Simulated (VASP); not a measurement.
A run of VASP 6.6.1 is set up as follows.

File INCAR:

```
  PREC = Accurate
  ENCUT = 1340
  EDIFF = 1E-6
  ISMEAR = 0
  SIGMA = 0.05
  LREAL = False
  LASPH = True
  NELM = 120
  ALGO = Normal
  ISIF = 2
  LWAVE = False
  LCHARG = False
  GGA = PE
  NBANDS = 28
  GGA_COMPAT = False
```

The input KPOINTS:

```
Automatic mesh
0
Gamma
  6 6 6
```

POSCAR

```
BaTiO3
1.0
    2.9919088721      1.6529946342      2.3563003940
   -2.9919088721      1.6529946342      2.3563003940
    0.0000000000     -3.3059892684      2.3563003940
Ba Ti O
1 1 3
Direct
    0.0049545205      0.0049545205      0.0049545205
    0.5191875227      0.5191875227      0.5191875227
    0.4883938465      0.4883938465      0.9777702638
    0.4883938465      0.9777702638      0.4883938465
    0.9777702638      0.4883938465      0.4883938465
```

Potentials or basis: VASP PAW PBE potentials, release 64 (Ba_sv, Ti_sv, O_h).

Run with:

```bash
$ cat potpaw_PBE.64/Ba_sv/POTCAR potpaw_PBE.64/Ti_sv/POTCAR potpaw_PBE.64/O_h/POTCAR > POTCAR
$ mpirun -np 1 vasp_std > vasp.out
```

Problem. Predict the pressure.

Solution. -5.0 GPa.

Problem. What does it give for the band gap on the k mesh?

Solution. 2.35 eV (least direct gap 2.89 eV).

Problem. Predict the largest force.

Solution. 0.488 eV/Å.

Forces in eV/Å, atoms in the order of the input:
```
Ba   0.000 -0.001 -0.009
Ti   0.000  0.191  0.375
O    0.000  0.134 -0.037
O    0.430 -0.162 -0.164
O   -0.430 -0.162 -0.164
```

Caveat: the cell differs from its parent crystal (strain +0.0450 x Voigt [1, 0, 0, 0, 0, 0]); the stress differs along the axes, from -11 to -2 GPa; spin-orbit coupling is left out, which moves the levels of the heavy elements. A k mesh can miss the band edges.

Time and hardware: the PBE single point behind this (5 atoms in its input) needed 8.1 min (wall time) on one MPI rank of Intel Xeon Platinum 8488C (Sapphire Rapids). The host was shared with other jobs.
